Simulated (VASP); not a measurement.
A run of VASP 6.6.1:

Contents of INCAR:

```
SYSTEM = ZrB
PREC = Accurate ; ENCUT = 500
EDIFF = 1E-6 ; ISMEAR = -1
SIGMA = 0.1 ; LREAL = .False.
LASPH = .True. ; NELM = 120
ALGO = Normal ; ISIF = 2
LWAVE = .False. ; LCHARG = .False.
GGA = PE ; IVDW = 13
NBANDS = 14 ; GGA_COMPAT = .False.
```

File KPOINTS:

```
Automatic mesh
0
Gamma
  8 8 8
  0 0 0
```

The input POSCAR:

```
ZrB
1.0
    0.0000000000      2.4360065261      2.4360065261
    2.4360065261      0.0000000000      2.4360065261
    2.4360065261      2.4360065261      0.0000000000
Zr B
1 1
Direct
    0.5000000000      0.5000000000      0.5000000000
    0.0000000000      0.0000000000      0.0000000000
```

Potentials or basis: VASP PAW PBE potentials, release 64 (Zr_sv, B).

Launch:

```sh
$ cat potpaw_PBE.64/Zr_sv/POTCAR potpaw_PBE.64/B/POTCAR > POTCAR
$ mpirun -np 1 vasp_std > vasp.out
```

Hardware: 1 thread of Intel Xeon 8481C, on a shared host.

Q: How long does it take, and how much memory?

A: It took 17 s on 1 thread of Intel Xeon 8481C, with other jobs on the host, peak memory 0.16 GiB. Counts: scf iterations 13, k points 29.
